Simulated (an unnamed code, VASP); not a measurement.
# One calculation of BAs, two programs

```
CELL_PARAMETERS angstrom
-2.06805 2.06805 1.93766
2.06805 -2.06805 1.93766
2.06805 2.06805 -1.93766
ATOMIC_POSITIONS crystal
B 0.50000 0.50000 0.00000
As 0.00000 0.00000 0.00000
```

Alike in both runs: task relaxation of cell and atoms; functional PBE; k mesh 7 × 7 × 7; occupations gaussian, width 0.2 eV; no spin polarisation.

|  | VASP | unnamed code |
| --- | --- | --- |
| version | VASP 6.6.1 | unnamed code |
| potentials or method | VASP PAW PBE potentials, release 64 (B, As), cutoff 500 eV | scalar-relativistic, plane waves, PAW |
| valence electrons in the cell | 8 | 18 |

|  | VASP | unnamed code | unnamed code less VASP |
| --- | --- | --- | --- |
| gap on the k mesh at the Fermi level, each at its own relaxed structure (eV) | none | none | - |
| relaxed volume (Å³/atom) | 12.38 | 12.32 | -0.054 |
| relaxed cell length with the largest relative difference (Å) | 3.271 | 3.266 | -0.0046 |

A gap of «none» marks a metal or a gap that the smearing closes. VASP's potentials hold 8 valence electrons a cell and the unnamed code's 18, so a difference there can come from the potentials and not from the codes.

Noted on VASP's run: the volume moved by over 15 %.

Time and hardware:

|  | VASP | unnamed code |
| --- | --- | --- |
| wall time | not given | 6.8 s |
| run on | 1 core | 1 thread |
| processor | Intel Xeon 6975P-C (Granite Rapids) | AMD EPYC 9R45 (Zen 5) |
| launch command | `mpirun -np 1 vasp_std > vasp.out` | `dft run input.yaml --threads 1 --pin off --max-ram 2560MiB --backend cpu --events-out ev --progress --plain --runs-dir out` |

Each run was timed once on a shared host, so it is rough. The unnamed code's time covers its whole relaxation, of 10 steps. The unnamed code was a development build. These times show the scale of the cost.
